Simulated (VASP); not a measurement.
# H14SO6 in VASP: a series of runs

The runs below take H14SO6 through single point, with PBE+D3(BJ).

All numbers are computed with VASP 6.6.1; they aren't measurements. Logs are shortened: lines on timing, memory, paths and dates and some standing lists are left out, and cuts for length are marked.

## 1. The cell of the first run

The cell holds a disordered packing, 21 atoms: a = 6.415 Å, b = 6.415 Å, c = 6.415 Å, α = 90.00°, β = 90.00°, γ = 90.00°.

## 2. Single point, PBE+D3(BJ)

INCAR reads:

```
SYSTEM = H14SO6
  PREC = Accurate
  ENCUT = 520
  EDIFF = 1E-6
  ISMEAR = -1
  SIGMA = 0.05
  LREAL = Auto
  LASPH = .TRUE.
  NELM = 60
  ALGO = Normal
  ISIF = 2
  LWAVE = .FALSE.
  LCHARG = .FALSE.
  GGA = PE
  IVDW = 12
  NBANDS = 44
```

KPOINTS reads:

```
regular mesh
0
G
  1 1 1
  0 0 0
```

POSCAR reads:

```
H14SO6
1.0
    6.4150690000      0.0000000000      0.0000000000
    0.0000000000      6.4150690000      0.0000000000
    0.0000000000      0.0000000000      6.4150690000
O H S
6 14 1
Direct
    0.3275269476      0.3909850443      0.4274452206
    0.3335294359      0.8117186674      0.5548065263
    0.0666234197      0.3270353682      0.7563879150
    1.0292574415      0.4731030904      0.1694923889
    0.8403392450      0.0547919795      0.9970432423
    0.9238024902      0.8456705725      0.3463536316
    0.2240073817      0.4105411927      0.3098330960
    0.4465941263      0.3188965293      0.3681345241
    0.1932185338      0.8567492513      0.5147457034
    0.3453544499      0.6719892712      0.4924117183
    0.1708334032      0.3299029198      0.6418680378
   -0.0569147095      0.3933734662      0.6974878893
    0.9918327664      0.6167757826      0.2124509460
    1.0652561361      0.4721987640      0.0211987716
    0.7391711601      0.1663208528      1.0162746485
    0.9474270626      0.1230177816      0.9094655868
    0.8979886289      0.9422359816      0.2264743183
    0.7906997221      0.8338252913      0.4176129447
    0.7052762760      0.7326051108      0.9416162540
    0.4525114574      0.6709233706      0.7834895278
    0.5975232251      0.5574642118      0.8923543083
```

Potentials or basis: VASP PAW PBE potentials, release 64 (O, H, S).

On the command line:

```
$ cat potpaw_PBE.64/O/POTCAR potpaw_PBE.64/H/POTCAR potpaw_PBE.64/S/POTCAR > POTCAR
$ mpirun -np 1 vasp_gam > vasp.out
```

OUTCAR:

```text
SYSTEM = H14SO6
   PREC = Accurate
   ENCUT = 520
   EDIFF = 1E-6
   ISMEAR = -1
   LREAL = Auto
   LASPH = .TRUE.
   NELM = 60
   ISIF = 2
   GGA = PE
   IVDW = 12
 IVDW          = 12

 ion  position               nearest neighbor table
   1  0.328  0.391  0.427-   8 0.97   7 1.01
   2  0.334  0.812  0.555-   9 0.98  10 0.98
   3  0.067  0.327  0.756-  12 0.98  11 0.99
   4  0.029  0.473  0.169-  14 0.98  13 0.99
   5  0.840  0.055  0.997-  15 0.97  16 0.99
   6  0.924  0.846  0.346-  18 0.97  17 1.00
   7  0.224  0.411  0.310-   1 1.01
   8  0.447  0.319  0.368-   1 0.97
   9  0.193  0.857  0.515-   2 0.98
  10  0.345  0.672  0.492-   2 0.98
  11  0.171  0.330  0.642-   3 0.99
  12  0.943  0.393  0.697-   3 0.98
  13  0.992  0.617  0.212-   4 0.99
  14  0.065  0.472  0.021-   4 0.98
  15  0.739  0.166  0.016-   5 0.97
  16  0.947  0.123  0.909-   5 0.99
  17  0.898  0.942  0.226-   6 1.00
  18  0.791  0.834  0.418-   6 0.97
  19  0.705  0.733  0.942-  21 1.36
  20  0.453  0.671  0.783-  21 1.37
  21  0.598  0.557  0.892-  19 1.36  20 1.37

  LATTYP: Found a simple cubic cell.
 ALAT       =     6.4150690000

  Lattice vectors:

 A1 = (   6.4150690000,   0.0000000000,   0.0000000000)
 A2 = (   0.0000000000,   6.4150690000,   0.0000000000)
 A3 = (   0.0000000000,   0.0000000000,   6.4150690000)

Analysis of symmetry for initial positions (statically):
=====================================================================
 Subroutine PRICEL returns:
 Original cell was already a primitive cell.

 Routine SETGRP: Setting up the symmetry group for a
 simple cubic supercell.

 Subroutine GETGRP returns: Found  1 space group operations
 (whereof  1 operations were pure point group operations)
 out of a pool of 48 trial point group operations.

The static configuration has the point symmetry C_1 .

Analysis of symmetry for dynamics (positions and initial velocities):
=====================================================================
 Subroutine PRICEL returns:
 Original cell was already a primitive cell.

 Routine SETGRP: Setting up the symmetry group for a
 simple cubic supercell.

 Subroutine GETGRP returns: Found  1 space group operations
 (whereof  1 operations were pure point group operations)
[... 115 lines left out ...]
   NELM   =     60;   NELMIN=  2; NELMDL= -5     # of ELM steps
   EDIFF  = 0.1E-05   stopping-criterion for ELM
   LREAL  =      T    real-space projection
   EDIFFG = 0.1E-04   stopping-criterion for IOM
   NSW    =      0    number of steps for IOM
   IBRION =     -1    ionic relax: 0-MD 1-quasi-New 2-CG
   NFREE  =      0    steps in history (QN), initial steepest desc. (CG)
   ISIF   =      2    stress and relaxation
   ISYM   =      2    0-nonsym 1-usesym 2-fastsym
   POTIM  = 0.5000    time-step for ionic-motion
   TEBEG  =    0.0;   TEEND  =   0.0 temperature during run
   PSTRESS=    0.0 pullay stress
   NELECT =      56.0000    total number of electrons
   NUPDOWN=      -1.0000    fix difference up-down
   EMIN   =  10.00;   EMAX   =-10.00  energy-range for DOS
   EFERMI =   0.00;   METHOD = LEGACY
   ISMEAR =    -1;   SIGMA  =   0.05  broadening in eV -4-tet -1-fermi 0-gaus
   EFERMI_NEDOS =   21; number of points for ismear=-14 and -15
   IALGO  =     38    algorithm
   IMIX   =      4    mixing-type and parameters
     AMIX     =   0.40;   BMIX     =  1.00
     AMIX_MAG =   1.60;   BMIX_MAG =  1.00
  volume/ion in A,a.u.               =      12.57        84.84
  Fermi-wavevector in a.u.,A,eV,Ry     =   0.976344  1.845023 12.969720  0.953248
  Thomas-Fermi vector in A             =   2.106955
   LORBIT       =      0    0 simple, 1 ext, 2 COOP (PROOUT), +10 PAW based schemes
   GGA     = PE    functional components
   LHFCALC =     F    Hartree Fock is set to
   AEXX    =    0.0000 exact exchange contribution
   IVDW    =    12    specifies the selected vdW correction
   LEPSILON=     F    determine dielectric tensor
   LRPA    =     F    only Hartree local field effects (RPA)
 non-spin polarized calculation
  energy-cutoff  :      520.00
  volume of cell :      264.00
 maximum number of plane-waves:      3562
 NGX is ok and might be reduce to    48
   NGX = 23   NGY = 23   NGZ = 23

 number of electron      56.0000014 magnetization

 Free energy of the ion-electron system (eV)
  ---------------------------------------------------
  ext. energy  EPLUGINS =         0.00000000
  ---------------------------------------------------
  free energy    TOTEN  =       -98.96120516 eV

  energy without entropy =      -98.96120516  energy(sigma->0) =      -98.96120516

 E-fermi :  -1.7886     XC(G=0):  -6.2286

 val. band max:       -3.0857676544   @ k =   0.0000   0.0000   0.0000
 cond. band min:       0.7972042577   @ k =   0.0000   0.0000   0.0000
 fundamental gap:      3.8829719121
 Fermi energy:        -1.7886035402

 k-point     1 :       0.0000    0.0000    0.0000
  band No.  band energies     occupation
      1     -22.8523      2.00000
      2     -22.5411      2.00000
      3     -22.4002      2.00000
      4     -22.1347      2.00000
      5     -21.9049      2.00000
      6     -21.6208      2.00000
[... 32 lines left out ...]
     39       6.2174      0.00000
     40       6.6155      0.00000
 [bands above 40 left out]

------------------------ aborting loop because EDIFF is reached ----------------------------------------

 Edisp (eV)   -0.71179

 E8    (eV) :    -0.1603

  FORCE on cell =-STRESS in cart. coord.  units (eV):
  Direction    XX          YY          ZZ          XY          YZ          ZX
  --------------------------------------------------------------------------------------
  -------------------------------------------------------------------------------------
  Total      -0.42419    -0.00113     0.41901    -0.16482    -0.02913     0.84747
  in kB      -2.57434    -0.00684     2.54294    -1.00030    -0.17678     5.14318
  external pressure =       -0.01 kB  Pullay stress =        0.00 kB

 VOLUME and BASIS-vectors are now :
 -----------------------------------------------------------------------------
  energy-cutoff  :      520.00
  volume of cell :      264.00
      direct lattice vectors                 reciprocal lattice vectors
     6.415069000  0.000000000  0.000000000     0.155882969  0.000000000  0.000000000
     0.000000000  6.415069000  0.000000000     0.000000000  0.155882969  0.000000000
     0.000000000  0.000000000  6.415069000     0.000000000  0.000000000  0.155882969

 POSITION                                       TOTAL-FORCE (eV/Angst)
 -----------------------------------------------------------------------------------
      2.10111      2.50820      2.74209         0.133507     -0.025845     -0.057865
      2.13961      5.20723      3.55912         0.007524      0.034610      0.024216
      0.42739      2.09795      4.85228        -0.048455     -0.009118      0.004535
      0.18769      3.03499      1.08731         0.036499      0.005700      0.052016
      5.39083      0.35149      6.39610        -0.066712     -0.005819      0.018170
      5.92626      5.42504      2.22188         0.054835      0.032257     -0.019022
[... 13 lines left out ...]
      2.90289      4.30402      5.02614         0.088233     -0.052766      0.056648
      3.83315      3.57617      5.72451        -0.009415      0.179946     -0.021391
 -----------------------------------------------------------------------------------
    total drift:                                0.005189     -0.005744      0.001735

  FREE ENERGIE OF THE ION-ELECTRON SYSTEM (eV)
  ---------------------------------------------------
  free  energy   TOTEN  =       -99.6729936918 eV

  energy  without entropy=      -99.6729936918  energy(sigma->0) =      -99.67299369
```

OSZICAR:

```text
N       E                     dE             d eps       ncg     rms          rms(c)
DAV:   1     0.439164469769E+03    0.43916E+03   -0.29631E+04    88   0.115E+03
DAV:   2    -0.654228712070E+02   -0.50459E+03   -0.49159E+03   128   0.271E+02
DAV:   3    -0.107878913251E+03   -0.42456E+02   -0.42276E+02   104   0.865E+01
DAV:   4    -0.108514456225E+03   -0.63554E+00   -0.63490E+00   120   0.120E+01
DAV:   5    -0.108523295183E+03   -0.88390E-02   -0.88360E-02   104   0.135E+00    0.209E+01
DAV:   6    -0.993320122745E+02    0.91913E+01   -0.29757E+01   104   0.248E+01    0.870E+00
DAV:   7    -0.991008016339E+02    0.23121E+00   -0.15363E+00   104   0.509E+00    0.576E+00
DAV:   8    -0.989640043847E+02    0.13680E+00   -0.39382E-01   112   0.324E+00    0.806E-01
DAV:   9    -0.989555362466E+02    0.84681E-02   -0.56512E-02   112   0.118E+00    0.331E-01
DAV:  10    -0.989599636982E+02   -0.44275E-02   -0.79565E-03    96   0.399E-01    0.172E-01
DAV:  11    -0.989611769878E+02   -0.12133E-02   -0.87616E-04    96   0.196E-01    0.876E-02
DAV:  12    -0.989613080799E+02   -0.13109E-03   -0.23404E-04    96   0.909E-02    0.410E-02
DAV:  13    -0.989612179221E+02    0.90158E-04   -0.10316E-04    96   0.526E-02    0.143E-02
DAV:  14    -0.989612097975E+02    0.81247E-05   -0.10654E-05   104   0.225E-02    0.688E-03
DAV:  15    -0.989612057749E+02    0.40226E-05   -0.41624E-06    96   0.118E-02    0.399E-03
DAV:  16    -0.989612051577E+02    0.61720E-06   -0.96732E-07    72   0.669E-03
   1 F= -.99672994E+02 E0= -.99672994E+02  d E =-.145689E-10
```

Wall time 35 s (1 thread of Intel Xeon 8259CL, shared host); peak memory 0.3 GiB.

Results:

* Free energy: -99.6730 eV
* Pressure: 0.0 GPa
* Largest force: 0.181 eV/Å
* Dispersion energy per atom: -0.034 eV

Forces in eV/Å, atoms in the order of the input:
```
O    0.134 -0.026 -0.058
O    0.008  0.035  0.024
O   -0.048 -0.009  0.005
O    0.036  0.006  0.052
O   -0.067 -0.006  0.018
O    0.055  0.032 -0.019
H   -0.138  0.045 -0.041
H   -0.028 -0.018  0.119
H   -0.020  0.024 -0.019
H    0.015 -0.056 -0.040
H    0.170 -0.057 -0.026
H   -0.139  0.047  0.052
H   -0.032  0.033  0.057
H    0.018 -0.062 -0.138
H   -0.027 -0.002  0.029
H    0.102  0.030 -0.071
H    0.038  0.015 -0.046
H   -0.091 -0.041  0.095
H   -0.063 -0.117 -0.027
H    0.088 -0.053  0.057
S   -0.009  0.180 -0.021
```

Levels at points of the mesh, in eV from the Fermi level:
| k point | band 26 | band 27 | band 28 | band 29 | band 30 | band 31 |
| --- | --- | --- | --- | --- | --- | --- |
| (0.00, 0.00, 0.00) | -2.45 | -2.01 | -1.30 | 2.59 | 4.92 | 5.53 |

Caveat: the k points lie up to 0.98 Å⁻¹ apart, too coarse for converged energies, forces and pressures.

## 3. Single point, PBE+D3(BJ)

INCAR reads:

```
SYSTEM = H14SO6
PREC = Accurate ; ENCUT = 520
EDIFF = 1E-6 ; ISMEAR = -1
SIGMA = 0.05 ; LREAL = Auto
LASPH = .True. ; NELM = 100
ALGO = Normal ; ISIF = 2
LWAVE = .False. ; LCHARG = .True.
GGA = PE ; IVDW = 12
LELF = .True. ; LVHAR = .True.
NBANDS = 44
```

KPOINTS reads:

```
regular mesh
0
Gamma
  1 1 1
  0 0 0
```

POSCAR reads:

```
H14SO6
1.0
    6.4150690000      0.0000000000      0.0000000000
    0.0000000000      6.4150690000      0.0000000000
    0.0000000000      0.0000000000      6.4150690000
O H S
6 14 1
Direct
    0.3751635407      0.2058278718      0.4279299256
    0.2847358306      0.7886587034      0.4142901659
    0.1128280927      0.2864349549      0.7327434826
    1.0207996204      0.3309707191      0.2687110614
    0.8401156714     -0.0063132602      0.8526486621
    0.8670054835      0.7786510168      0.3031767858
    0.2468562692      0.2256561855      0.3406978163
    0.4429258672      0.0668426170      0.3895827153
    0.3488504956      0.6500319794      0.4410708599
    0.1359767136      0.7609738882      0.4001048157
    0.2312367957      0.2306600288      0.6409440023
    0.1717206783      0.3586711226      0.8498115920
    1.0059439735      0.4364411357      0.3833941615
    0.9793815156      0.4391379111      0.1709256752
    0.8179802898      0.0317377724      0.7054795514
    0.9782747465      0.0329692479      0.8889849821
    0.8311056358      0.8510274792      0.1762724610
    0.7769830691      0.6655579231      0.3030209028
    0.6444513691      0.6110924138      0.7379343854
    0.6833909347      0.3530749241      0.8658831261
    0.5821917114      0.5100334852      0.9119621317
```

Potentials or basis: VASP PAW PBE potentials, release 64 (O, H, S).

On the command line:

```
$ cat potpaw_PBE.64/O/POTCAR potpaw_PBE.64/H/POTCAR potpaw_PBE.64/S/POTCAR > POTCAR
$ mpirun -np 1 vasp_gam > vasp.out
```

Wall time 41 s (1 thread of Intel Xeon 8259CL, shared host); peak memory 0.3 GiB.

Results (log left out):

```
Free energy                : -97.8777 eV
Pressure                   : 1.3 GPa
Largest force              : 3.980 eV/Å
Dispersion energy per atom : -0.033 eV
```

Forces in eV/Å, atoms in the order of the input:
```
O    1.029 -1.158 -0.569
O    0.930 -1.393  0.361
O    0.122 -0.598 -0.856
O   -0.785  1.998  0.956
O   -1.867 -0.814 -0.287
O    1.409  1.560  0.435
H    0.796 -0.290  0.063
H   -1.414  1.619  0.477
H   -0.546  0.956 -0.158
H   -0.196  0.238 -0.149
H   -0.400  0.569  0.642
H    0.652  0.273  0.165
H    0.456 -1.580  0.374
H    0.012 -0.437 -1.457
H    0.526 -0.084  0.807
H    1.134  0.761 -0.405
H   -0.017  0.394 -0.658
H   -1.846 -1.958 -0.015
H   -0.012  0.053  0.227
H    2.010 -3.320 -0.885
S   -1.993  3.211  0.934
```

Stress tensor (GPa, compression positive):
```
 2.32  1.36 -0.04
 1.36  1.63  0.14
-0.04  0.14 -0.14
```

Levels at points of the mesh, in eV from the Fermi level:
```tsv
k point	band 25	band 26	band 27	band 28	band 29	band 30	band 31	band 32
(0.00, 0.00, 0.00)	-2.09	-1.82	-1.75	-1.23	2.48	4.51	5.43	5.81
```

Caveat: the k points lie up to 0.98 Å⁻¹ apart, too coarse for converged energies, forces and pressures; the atoms stand as in a frame of molecular dynamics.
